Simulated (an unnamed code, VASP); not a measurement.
# One calculation of CdS, two programs

```xyz
2
Lattice="0.0000 2.9200 2.9200 2.9200 0.0000 2.9200 2.9200 2.9200 0.0000" Properties=species:S:1:pos:R:3 pbc="T T T"
Cd    0.0000    0.0000    0.0000
S     1.4600    1.4600    1.4600
```

Alike in both runs: task single point; functional LDA; k mesh 6 × 6 × 6; occupations gaussian, width 0.1 eV; no spin polarisation.

|  | VASP | unnamed code |
| --- | --- | --- |
| version | VASP 6.6.1 | unnamed code |
| potentials or method | VASP PAW LDA potentials, release 64 (Cd, S), cutoff 500 eV | scalar-relativistic, plane waves, PAW |
| valence electrons in the cell | 18 | 26 |

```tsv
	VASP	unnamed code	unnamed code less VASP
gap on the k mesh at the Fermi level (eV)	0.88	0.85	-0.028
least direct gap on the mesh (eV)	0.88	0.85	-0.028
pressure (GPa)	-2.2	-2.6	-0.44
```

LDA's correlation is that of Perdew and Zunger in VASP and of Perdew and Wang (1992) in the unnamed code. VASP's potentials hold 18 valence electrons a cell and the unnamed code's 26, so a difference there can come from the potentials and not from the codes.

Cost of the runs:

- unnamed code: 0.54 s of wall time on 4 threads of an Intel Xeon Platinum 8488C (Sapphire Rapids), started by `dft run input.yaml --threads 4 --pin off --max-ram 10240MiB --backend cpu --events-out ev --progress --plain --runs-dir out`.

Each run was timed once on a host shared with other jobs, which can slow it. A time includes anything else that the run computed. The unnamed code was a development build. These times show the scale of the cost.
